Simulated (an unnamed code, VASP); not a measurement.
**One calculation of TiAl3, two programs**

The input POSCAR:

```
TiAl3
1.0
   -1.9237634764      1.9237634764      4.3090184209
    1.9237634764     -1.9237634764      4.3090184209
    1.9237634764      1.9237634764     -4.3090184209
Ti Al
1 3
Direct
    0.0000000000      0.0000000000      0.0000000000
    0.2500000000      0.7500000000      0.5000000000
    0.7500000000      0.2500000000      0.5000000000
    0.5000000000      0.5000000000      0.0000000000
```

The input INCAR.step1:

```
PREC = Accurate
ENCUT = 520
ISMEAR = -1
SIGMA = 0.05
LREAL = F
LASPH = T
NELM = 60
NBANDS = 18
GGA = PE
ALGO = Normal
EDIFF = 1E-4
LWAVE = T
LCHARG = F
```

File INCAR.step2:

```
PREC = Accurate
ENCUT = 520
EDIFF = 1E-6
ISMEAR = -1
SIGMA = 0.05
LREAL = F
LASPH = T
NELM = 60
ALGO = Normal
ISIF = 2
LWAVE = F
LCHARG = F
METAGGA = R2SCAN
LMIXTAU = T
NBANDS = 18
ISTART = 1
```

File KPOINTS:

```
Automatic mesh
0
Gamma
  10 10 10
```

The input input.yaml:

```yaml
crystal:
  lattice:
    - [-1.9237634764, 1.9237634764, 4.3090184209]
    - [1.9237634764, -1.9237634764, 4.3090184209]
    - [1.9237634764, 1.9237634764, -4.3090184209]
  atoms:
    - { symbol: Ti, position: [0.0, 0.0, 0.0] }
    - { symbol: Al, position: [0.25, 0.75, 0.5] }
    - { symbol: Al, position: [0.75, 0.25, 0.5] }
    - { symbol: Al, position: [0.5, 0.5, 0.0] }
hamiltonian:
  xc: r2scan
  pseudopotentials: { kind: paw }
kpoints:
  mp_grid: { grid: [10, 10, 10] }
scf:
  occupations: { method: fermi_dirac, width: 0.05 }
output:
  forces: true
  stress: true
  eigenvalues: true
  write_density: true
  write_potential: true
  elf: true
  volumetric_format: npy
```

Alike in both runs: task single point; functional r2SCAN; k mesh 10 × 10 × 10; occupations fermi-dirac, width 0.05 eV; no spin polarisation.

|  | VASP | unnamed code |
| --- | --- | --- |
| version | VASP 6.6.1 | unnamed code |
| potentials or method | VASP PAW PBE potentials, release 64 (Ti_sv, Al) | unnamed-code PAW |
| plane-wave cutoff (eV) | 520 | 500 |
| valence electrons in the cell | 21 | 21 |

The unnamed code gave:

* gap on the k mesh at the Fermi level (eV): none
* pressure (GPa): -2.1
* traceless stress, the component that is largest in VASP (GPa): -0.14

Question: What did VASP give for the same quantities?

Answer: gap on the k mesh at the Fermi level (eV): none; pressure (GPa): -2.2; traceless stress, the component that is largest in VASP (GPa): -0.12.

VASP's potentials were made for PBE, not for r2SCAN. A gap of «none» marks a metal or a gap that the smearing closes. With one functional, cell and mesh, what is left measures potentials, basis and numerics.

Run times:

- unnamed code: 2.9 s of wall time on 2 threads of an AMD EPYC 9R45 (Zen 5), started by `dft run input.yaml --threads 2 --pin off --max-ram 5632MiB --backend cpu --events-out ev --progress --plain --runs-dir out`.

Each time is that of a single run on a host shared with other jobs, which can slow it. A run may also have computed things that aren't shown. The unnamed code was a development build. These times show the scale of the cost.
